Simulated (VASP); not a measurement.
The system is K3TaO3.

```
K Ta O
1.0
     8.04000    0.00000    0.00000
    -4.02000    6.96284    0.00000
     0.00000    0.00000    5.20000
K Ta O
6 2 6
Direct
  0.00000 0.62000 0.25000
  0.38000 0.00000 0.75000
  0.38000 0.38000 0.25000
  0.62000 0.62000 0.75000
  0.00000 0.38000 0.75000
  0.62000 0.00000 0.25000
  0.00000 0.00000 0.00000
  0.00000 0.00000 0.50000
  0.79800 0.00000 0.75000
  0.20200 0.20200 0.75000
  0.79800 0.79800 0.25000
  0.00000 0.20200 0.25000
  0.20200 0.00000 0.25000
  0.00000 0.79800 0.75000
```

- Program: VASP 6.6.1
- Task: relaxation of cell and atoms
- Functional: PBE
- Potentials or basis: VASP PAW PBE potentials, release 64 (K_sv, Ta_sv_GW, O)
- Cutoff: 700 eV
- k mesh: 2 × 2 × 3
- Occupations: gaussian, width 0.15 eV
- Spin: no spin polarisation

At the start: pressure 4.3 GPa; volume 20.79 Å³/atom.

Problem. How do energy, volume and symmetry change on relaxing?

Solution. Over 20 steps the energy falls by 107.3 meV/atom and the volume is 31.28 Å³/atom (+50.4 %); space group P6_3/mcm (No. 193, to 0.1 Å) before and after.

Step by step:
| step | energy change (eV) | largest force (eV/Å) | pressure (GPa) | volume (Å³) |
| --- | --- | --- | --- | --- |
| 1 | 0.0000 | 0.3267 | 4.26 | 291.10 |
| 2 | -0.1832 | 1.1145 | -1.75 | 314.99 |
| 3 | -0.2293 | 0.7629 | -0.07 | 307.19 |
| 4 | -0.3814 | 0.5297 | 0.21 | 313.18 |
| 5 | -0.5008 | 0.3951 | 0.98 | 323.41 |
| 6 | -0.5042 | 0.4359 | 1.17 | 325.50 |
| 7 | -0.6121 | 0.4655 | 0.07 | 339.21 |
| 8 | -0.6711 | 0.4919 | -1.11 | 357.76 |
| 9 | -0.7539 | 0.4553 | -0.50 | 363.67 |
| 10 | -0.8161 | 0.4233 | 0.49 | 372.78 |
| 11 | -0.9266 | 0.3798 | 0.30 | 382.45 |
| 12 | -1.1939 | 0.3153 | -0.05 | 412.11 |
| 13 | -1.3768 | 0.4398 | -0.20 | 474.37 |
| 14 | -1.3836 | 0.4096 | -0.16 | 463.26 |
| 15 | -1.4492 | 0.2061 | -0.79 | 456.35 |
| 16 | -1.4501 | 0.2106 | -0.86 | 455.46 |
| 17 | -1.4848 | 0.1499 | -0.09 | 444.39 |
| 18 | -1.4863 | 0.1334 | 0.12 | 441.66 |
| 19 | -1.4979 | 0.0879 | 0.08 | 439.92 |
| 20 | -1.5024 | 0.0334 | 0.05 | 437.93 |

Final structure:
```
K Ta O
1.0
     9.83600    0.00000    0.00000
    -4.91800    8.51823    0.00000
     0.00000    0.00000    5.22682
K Ta O
6 2 6
Direct
  0.00000 0.67014 0.25000
  0.32986 0.00000 0.75000
  0.32986 0.32986 0.25000
  0.67014 0.67014 0.75000
  0.00000 0.32986 0.75000
  0.67014 0.00000 0.25000
  0.00000 0.00000 0.00000
  0.00000 0.00000 0.50000
  0.83722 0.00000 0.75000
  0.16278 0.16278 0.75000
  0.83722 0.83722 0.25000
  0.00000 0.16278 0.25000
  0.16278 0.00000 0.25000
  0.00000 0.83722 0.75000
```

Caveat: the k points lie up to 0.40 Å⁻¹ apart in the final cell, too coarse for converged energies and pressures of a metal; the volume moved by over 15 % at a fixed basis, so the end points are rough; the relaxation stopped at a loose force limit of 0.08 eV/Å, so its end isn't a converged minimum.

Cost: the PBE cell relaxation behind this (14 atoms in its input) took 54 min of wall time on one MPI rank of Intel Xeon Platinum 8488C (Sapphire Rapids). Launch command: `mpirun -np 1 vasp_std > vasp.out`. The host was shared, so the time is rough.
